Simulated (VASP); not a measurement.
# TiO2 (I4_1/amd) in VASP: relaxation of cell and atoms with PBE

Aim: the relaxation of cell and atoms of TiO2 with PBE.

Program: VASP 6.6.1. These are calculated values, not measurements. Logs are shortened: lines on timing, memory, paths and dates and some standing lists are left out, and cuts for length are marked.

### Step 1. The cell of the first run

Symmetry: I4_1/amd, No. 141, tetragonal system. The conventional cell has a = 3.783 Å, b = 3.783 Å, c = 9.615 Å, α = 90.00°, β = 90.00°, γ = 90.00°. Within 2.6 Å of Ti (site symmetry -4m2) lie 6 O at 1.94 to 1.99 Å. O (site symmetry 2mm) has 3 Ti at 1.94 to 1.99 Å and 2 O at 2.46 Å within 2.6 Å.

### Step 2. Relaxation of cell and atoms, PBE

INCAR reads:

```
ALGO = Normal ; EDIFF = 1E-6
EDIFFG = -0.005 ; ENCUT = 600
GGA = PE ; IBRION = 2
ISIF = 3 ; ISMEAR = 0
LASPH = True ; LCHARG = False
LREAL = False ; LWAVE = False
NELM = 60 ; NSW = 100
PREC = Accurate ; SIGMA = 0.02
```

KPOINTS reads:

```
k-points
0
Gamma
  10 10 10
```

POSCAR reads:

```
TiO2
1.0
   -1.8912698400      1.8912698400      4.8075107900
    1.8912698400     -1.8912698400      4.8075107900
    1.8912698400      1.8912698400     -4.8075107900
Ti O
2 4
Direct
    0.0000000000      0.0000000000      0.0000000000
    0.7500000000      0.2500000000      0.5000000000
    0.9571521200      0.4571521200      0.5000000000
    0.2071521200      0.2071521200      0.0000000000
    0.5428478800      0.0428478800      0.5000000000
    0.7928478800      0.7928478800      0.0000000000
```

Potentials or basis: VASP PAW PBE potentials, release 64 (Ti_sv, O).

Command:

```
$ cat potpaw_PBE.64/Ti_sv/POTCAR potpaw_PBE.64/O/POTCAR > POTCAR
$ mpirun -np 1 vasp_std > vasp.out
```

OUTCAR:

```text
EDIFF = 1E-6
   EDIFFG = -0.005
   ENCUT = 600
   GGA = PE
   IBRION = 2
   ISIF = 3
   ISMEAR = 0
   LASPH = True
   LREAL = False
   NELM = 60
   NSW = 100
   PREC = Accurate

 ion  position               nearest neighbor table
   1  0.000  0.000  0.000-   5 1.94   3 1.94   5 1.94   3 1.94   4 1.99   6 1.99
   2  0.750  0.250  0.500-   6 1.94   4 1.94   6 1.94   4 1.94   3 1.99   5 1.99
   3  0.957  0.457  0.500-   1 1.94   1 1.94   2 1.99
   4  0.207  0.207  0.000-   2 1.94   2 1.94   1 1.99
   5  0.543  0.043  0.500-   1 1.94   1 1.94   2 1.99
   6  0.793  0.793  0.000-   2 1.94   2 1.94   1 1.99

  LATTYP: Found a body centered tetragonal cell.
 ALAT       =     3.7825396800
 C/A-ratio  =     2.5419486359

  Lattice vectors:

 A1 = (  -1.8912698400,   1.8912698400,   4.8075107900)
 A2 = (   1.8912698400,  -1.8912698400,   4.8075107900)
 A3 = (   1.8912698400,   1.8912698400,  -4.8075107900)

Analysis of symmetry for initial positions (statically):
=====================================================================
 Subroutine PRICEL returns:
 Original cell was already a primitive cell.

 Routine SETGRP: Setting up the symmetry group for a
 body centered tetragonal supercell.

 Subroutine GETGRP returns: Found 16 space group operations
 (whereof  8 operations were pure point group operations)
 out of a pool of 16 trial point group operations.

The static configuration has the point symmetry D_2d.
 The point group associated with its full space group is D_4h.

Analysis of symmetry for dynamics (positions and initial velocities):
=====================================================================
 Subroutine PRICEL returns:
 Original cell was already a primitive cell.

 Routine SETGRP: Setting up the symmetry group for a
 body centered tetragonal supercell.

 Subroutine GETGRP returns: Found 16 space group operations
 (whereof  8 operations were pure point group operations)
 out of a pool of 16 trial point group operations.

The dynamic configuration has the point symmetry D_2d.
 The point group associated with its full space group is D_4h.

 Subroutine INISYM returns: Found 16 space group operations
 (whereof  8 operations are pure point group operations),
 and found     1 'primitive' translations

----------------------------------------------------------------------------------------
[... 117 lines left out ...]
   EFERMI_NEDOS =   21; number of points for ismear=-14 and -15
   IALGO  =     38    algorithm
   IMIX   =      4    mixing-type and parameters
     AMIX     =   0.40;   BMIX     =  1.00
     AMIX_MAG =   1.60;   BMIX_MAG =  1.00
  volume/ion in A,a.u.               =      11.46        77.36
  Fermi-wavevector in a.u.,A,eV,Ry     =   1.452088  2.744048 28.688680  2.108558
  Thomas-Fermi vector in A             =   2.569510
   LORBIT       =      0    0 simple, 1 ext, 2 COOP (PROOUT), +10 PAW based schemes
   GGA     = PE    functional components
   LHFCALC =     F    Hartree Fock is set to
   AEXX    =    0.0000 exact exchange contribution
   IVDW    =     0    specifies the selected vdW correction
   LEPSILON=     F    determine dielectric tensor
   LRPA    =     F    only Hartree local field effects (RPA)
 conjugate gradient relaxation of ions
 non-spin polarized calculation
 Gauss-broadening in eV      SIGMA  =   0.02
  energy-cutoff  :      600.00
  volume of cell :       68.78
 maximum number of plane-waves:      2315
 NGX is ok and might be reduce to    48

--------------------------------------- Ionic step        1  -------------------------------------------

 number of electron      47.9999998 magnetization

 Free energy of the ion-electron system (eV)
  ---------------------------------------------------
  ext. energy  EPLUGINS =         0.00000000
  ---------------------------------------------------
  free energy    TOTEN  =       -53.85499975 eV

  energy without entropy =      -53.85499975  energy(sigma->0) =      -53.85499975

------------------------ aborting loop because EDIFF is reached ----------------------------------------

  FORCE on cell =-STRESS in cart. coord.  units (eV):
  Direction    XX          YY          ZZ          XY          YZ          ZX
  --------------------------------------------------------------------------------------
  -------------------------------------------------------------------------------------
  Total        1.6650919      1.6650919      1.7353912      0.0000000      0.0000000      0.0000000
  in kB       38.7847975     38.7847975     40.4222723      0.0000000      0.0000000      0.0000000
  external PRESSURE =      39.3306224 kB  Pullay stress =       0.0000000 kB
[... 101 lines left out ...]
  FREE ENERGIE OF THE ION-ELECTRON SYSTEM (eV)
  ---------------------------------------------------
  free  energy   TOTEN  =       -53.8698667148 eV

  energy  without entropy=      -53.8698667148  energy(sigma->0) =      -53.86986671

[... ionic steps 4 to 13 ...]

--------------------------------------- Ionic step       14  -------------------------------------------

 number of electron      47.9999998 magnetization

------------------------ aborting loop because EDIFF is reached ----------------------------------------
[... 75 lines left out ...]
--------------------------------------- Ionic step       16  -------------------------------------------

 number of electron      47.9999998 magnetization

 Free energy of the ion-electron system (eV)
  ---------------------------------------------------
  ext. energy  EPLUGINS =         0.00000000
  ---------------------------------------------------
  free energy    TOTEN  =       -53.87053267 eV

  energy without entropy =      -53.87053267  energy(sigma->0) =      -53.87053267

 E-fermi :   3.2805     XC(G=0): -10.5802

 val. band max:        3.1197821762   @ k =  -0.4000   0.4000   0.0000
 cond. band min:       5.2266719710   @ k =   0.0000   0.0000   0.0000
 fundamental gap:      2.1068897948
 Fermi energy:         3.2804562872

 k-point     1 :       0.0000    0.0000    0.0000
  band No.  band energies     occupation
      1     -53.3466      2.00000
      2     -53.2962      2.00000
      3     -29.7725      2.00000
      4     -29.5559      2.00000
      5     -29.5559      2.00000
      6     -29.4951      2.00000
[... 733 lines left out ...]
     27       6.5358      0.00000
     28       6.6920      0.00000

 [... further k-points ...]
[... 5 lines left out ...]
  --------------------------------------------------------------------------------------
  -------------------------------------------------------------------------------------
  Total       -0.0066901     -0.0066901     -0.0256979      0.0000000      0.0000000      0.0000000
  in kB       -0.1527771     -0.1527771     -0.5868473      0.0000000      0.0000000      0.0000000
  external PRESSURE =      -0.2974671 kB  Pullay stress =       0.0000000 kB
[... 21 lines left out ...]
  FREE ENERGIE OF THE ION-ELECTRON SYSTEM (eV)
  ---------------------------------------------------
  free  energy   TOTEN  =       -53.8705326658 eV

  energy  without entropy=      -53.8705326658  energy(sigma->0) =      -53.87053267

 reached required accuracy - stopping structural energy minimisation
```

OSZICAR:

```text
N       E                     dE             d eps       ncg     rms          rms(c)
DAV:   1     0.726414871919E+03    0.72641E+03   -0.27207E+04  5712   0.220E+03
DAV:   2     0.603623894283E+02   -0.66605E+03   -0.64560E+03  6148   0.610E+02
[... 119 lines left out ...]
  15 F= -.53870526E+02 E0= -.53870526E+02  d E =-.203819E-03
       N       E                     dE             d eps       ncg     rms          rms(c)
DAV:   1    -0.538705646633E+02   -0.38096E-04   -0.17792E-03  6360   0.449E-01    0.488E-02
DAV:   2    -0.538705406766E+02    0.23987E-04   -0.13219E-04  6452   0.112E-01    0.235E-02
DAV:   3    -0.538705325121E+02    0.81645E-05   -0.53151E-05  6808   0.539E-02    0.732E-03
DAV:   4    -0.538705326658E+02   -0.15371E-06   -0.90066E-06  6616   0.173E-02
  16 F= -.53870533E+02 E0= -.53870533E+02  d E =-.659060E-05
```

Wall time 53 min (1 thread of Intel Xeon Platinum 8488C (Sapphire Rapids), shared host); peak memory 0.47 GiB.

Results:

```yaml
Free_energy: -53.8705 eV
Relaxed_volume: 11.69 Å³/atom
Relaxed_cell: a = 5.549 Å, b = 5.549 Å, c = 5.549 Å, α = 139.93°, β = 139.93°, γ = 57.96°
Space_group_after_relaxing_to_0.1_Å: I4_1/amd (No. 141)
Energy_gained_by_relaxing: 2.6 meV/atom
Ionic_steps: 16
Pressure_after_relaxing: 0.0 GPa
Band_gap_on_the_k_mesh: 2.11 eV (least direct gap 2.40 eV)
```

Step by step:
| step | energy change (eV) | largest force (eV/Å) | pressure (GPa) | volume (Å³) |
| --- | --- | --- | --- | --- |
| 1 | 0.0000 | 0.0665 | 3.93 | 68.78 |
| 2 | 0.0087 | 0.1949 | -4.44 | 71.62 |
| 3 | -0.0149 | 0.0533 | 0.03 | 70.02 |
| 4 | -0.0149 | 0.0509 | 0.09 | 69.99 |
| 5 | -0.0152 | 0.0142 | 0.09 | 70.04 |
| 6 | -0.0152 | 0.0051 | 0.08 | 70.05 |
| 7 | -0.0153 | 0.0072 | -0.02 | 70.12 |
| 8 | -0.0152 | 0.0157 | -0.53 | 70.32 |
| 9 | -0.0153 | 0.0115 | -0.31 | 70.21 |
| 10 | -0.0153 | 0.0107 | -0.27 | 70.19 |
| 11 | -0.0154 | 0.0095 | -0.24 | 70.19 |
| 12 | -0.0155 | 0.0069 | -0.17 | 70.18 |
| 13 | -0.0155 | 0.0015 | -0.06 | 70.18 |
| 14 | -0.0155 | 0.0031 | -0.08 | 70.18 |
| 15 | -0.0155 | 0.0023 | -0.08 | 70.18 |
| 16 | -0.0155 | 0.0008 | -0.03 | 70.16 |

Final structure:
```
Ti O
1.0
    -1.90092    1.90092    4.85396
     1.90092   -1.90092    4.85396
     1.90092    1.90092   -4.85396
Ti O
2 4
Direct
  0.00000 0.00000 0.00000
  0.75000 0.25000 0.50000
  0.95650 0.45650 0.50000
  0.20650 0.20650 0.00000
  0.54350 0.04350 0.50000
  0.79350 0.79350 0.00000
```

A k mesh can miss the band edges.
